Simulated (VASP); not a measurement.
A run of VASP 6.6.1:

INCAR

```
SYSTEM = I
PREC     = Accurate       ! precision mode
ENCUT    = 520            ! plane-wave cutoff, eV
EDIFF    = 1E-6           ! SCF threshold, eV
ISMEAR   = 0              ! smearing method
SIGMA    = 0.028000000000000004 ! smearing width, eV
LREAL    = .False.        ! projectors in reciprocal space
LASPH    = .True.         ! aspherical terms in the spheres
NELM     = 100            ! most SCF steps
ALGO     = Normal         ! electronic algorithm
ISIF     = 2              ! what is computed and relaxed
LWAVE    = .False.        ! write WAVECAR
LCHARG   = .False.        ! write CHGCAR
GGA      = PE             ! functional
NBANDS   = 10             ! bands
```

The input KPOINTS:

```
regular mesh
0
Gamma
  9 9 9
  0 0 0
```

POSCAR

```
I
1.0
    0.0000000000      2.3656004428      3.9098401324
    2.1922454667      0.0000000000      3.9098401324
    2.1922454667      2.3656004428      0.0000000000
I
1
Direct
    0.0000000000      0.0000000000      0.0000000000
```

Potentials or basis: VASP PAW PBE potentials, release 64 (I).

Command:

```sh
$ cat potpaw_PBE.64/I/POTCAR > POTCAR
$ mpirun -np 1 vasp_std > vasp.out
```

Hardware: 1 thread of Intel(R) Xeon(R) Platinum 8488C (Sapphire Rapids), with other jobs on the host.

How long does it take, and how much memory?

Run time: 20 s on 1 thread of Intel(R) Xeon(R) Platinum 8488C (Sapphire Rapids), with other jobs on the host, peak memory 0.2 GiB. Counts: scf iterations 11, k points 125.
